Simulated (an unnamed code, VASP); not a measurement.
**Hf3F in VASP and in the unnamed code**

```
Hf F
1.0
     3.08291    0.00000    0.00000
     0.00000    3.08291    0.00000
     0.00000    0.00000   21.09278
Hf F
3 1
Direct
  0.50000 0.50000 0.18964
  0.00000 0.00000 0.28673
  0.50000 0.50000 0.38368
  0.00000 0.00000 0.57663
```

Alike in both runs: task single point; functional LDA; k mesh 9 × 9 × 1; occupations gaussian, width 0.1 eV; no spin polarisation.

|  | VASP | unnamed code |
| --- | --- | --- |
| version | VASP 6.6.1 | unnamed code |
| potentials or method | VASP PAW LDA potentials, release 64 (Hf_pv, F) | scalar-relativistic, plane waves, PAW |
| plane-wave cutoff (eV) | 640 | 420 |
| valence electrons in the cell | 37 | 85 |

VASP gave:

| Property | Result |
| --- | --- |
| gap on the k mesh at the Fermi level (eV) | none |
| rms of the force components (eV/Å) | 0.242 |

Q: Which values does the unnamed code return?

A: gap on the k mesh at the Fermi level (eV): none; rms of the force components (eV/Å): 0.244.

LDA's correlation is that of Perdew and Zunger in VASP and of Perdew and Wang (1992) in the unnamed code. Atom by atom the forces differ by 0.003 eV/Å (rms over components). A gap of «none» marks a metal or a gap that the smearing closes. VASP's potentials hold 37 valence electrons a cell and the unnamed code's 85, so a difference there can come from the potentials and not from the codes. The unnamed code's warnings: vacuum density over bound.

Spin-orbit coupling is off throughout.

Time and hardware:

|  | VASP | unnamed code |
| --- | --- | --- |
| wall time | not given | 28 s |
| run on | 4 cores (one MPI rank each) | 1 thread |
| processor | AMD EPYC 9R45 (Zen 5) | AMD EPYC 7R43 (Zen 3) |
| launch command | `mpirun -np 4 vasp_std > vasp.out` | `dft run input.yaml --threads 1 --pin off --max-ram 3072MiB --backend cpu --events-out ev --progress --plain --runs-dir out` |

Each run was timed once on a shared host, so it is rough. A run may also have computed things that aren't shown. The unnamed code was a development build.
